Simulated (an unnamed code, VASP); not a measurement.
**Two plane-wave programs on GaN**

File POSCAR:

```
GaN
1.0
    0.0000000000      2.2489367656      2.2489367656
    2.2489367656      0.0000000000      2.2489367656
    2.2489367656      2.2489367656      0.0000000000
Ga N
1 1
Direct
    0.0000000000      0.0000000000      0.0000000000
    0.7500000000      0.7500000000      0.7500000000
```

INCAR.step1

```
PREC = Accurate
ENCUT = 1460
ISMEAR = 0
SIGMA = 0.02
LREAL = False
LASPH = True
NELM = 120
NBANDS = 16
GGA = PE
ALGO = Normal
EDIFF = 1E-5
LWAVE = True
LCHARG = False
GGA_COMPAT = False
```

INCAR.step2

```
PREC = Accurate
ENCUT = 1460
EDIFF = 1E-6
ISMEAR = 0
SIGMA = 0.02
LREAL = False
LASPH = True
NELM = 120
ALGO = Normal
ISIF = 2
LWAVE = False
LCHARG = False
METAGGA = R2SCAN
LMIXTAU = True
NBANDS = 16
ISTART = 1
GGA_COMPAT = False
```

KPOINTS

```
Automatic mesh
0
Gamma
  10 10 10
```

Input for the unnamed code:

```yaml
crystal:
  lattice:
    - [0.0, 2.2489367673, 2.2489367673]
    - [2.2489367673, 0.0, 2.2489367673]
    - [2.2489367673, 2.2489367673, 0.0]
  atoms:
    - { symbol: Ga, position: [0.0, 0.0, 0.0] }
    - { symbol: "N", position: [0.75, 0.75, 0.75] }
basis:
  ecutwfc: 500
kpoints:
  mp_grid: { grid: [10, 10, 10] }
  band_path:
    path:
      - [[0.0, 0.0, 0.0], [-0.5, -0.5, 0.0], [-0.375, -0.375, 0.25]]
      - [[-0.375, 0.0, 0.375], [0.0, 0.0, 0.0], [0.0, 0.0, 0.5], [-0.5, -0.25, 0.25], [-0.5, -0.5, 0.0]]
    npoints: 14
hamiltonian:
  xc: r2scan
scf:
  occupations: { method: gaussian, width: 0.02 }
  n_extra_bands: 6
output:
  forces: true
  stress: true
  eigenvalues: true
  populations: true
  dos: { projected: true, de: 0.02, nscf_kmesh: { grid: [15, 15, 15] } }
  bader: true
  write_density: true
  write_potential: true
  elf: true
  volumetric_format: npy
```

Alike in both runs: task single point; functional r2SCAN; k mesh 10 × 10 × 10; occupations gaussian, width 0.02 eV; no spin polarisation.

|  | VASP | unnamed code |
| --- | --- | --- |
| version | VASP 6.6.1 | unnamed code |
| potentials or method | VASP PAW PBE potentials, release 64 (Ga_d, N_h) | scalar-relativistic, plane waves, PAW |
| plane-wave cutoff (eV) | 1460 | 500 |
| valence electrons in the cell | 18 | 18 |

|  | VASP | unnamed code | unnamed code less VASP |
| --- | --- | --- | --- |
| gap on the k mesh at the Fermi level (eV) | 2.16 | 2.17 | +0.009 |
| least direct gap on the mesh (eV) | 2.16 | 2.17 | +0.009 |
| pressure (GPa) | 1.1 | 0.0 | -1.12 |

VASP's potentials were made for PBE, not for r2SCAN.

Cost of the runs:

|  | unnamed code | VASP |
| --- | --- | --- |
| wall time | 24 s | not given |
| run on | 1 thread | 1 core |
| processor | Arm Neoverse V2 | Intel Xeon Platinum 8375C (Ice Lake) |
| launch command | `dft run input.yaml --threads 1 --pin off --max-ram 2560MiB --backend cpu --events-out ev --progress --plain --runs-dir out` | `mpirun -np 1 vasp_std > vasp.out` |

Each time is that of a single run on a shared host, so it is rough. A run may also have computed things that aren't shown. The unnamed code was a development build. These times show the scale of the cost.
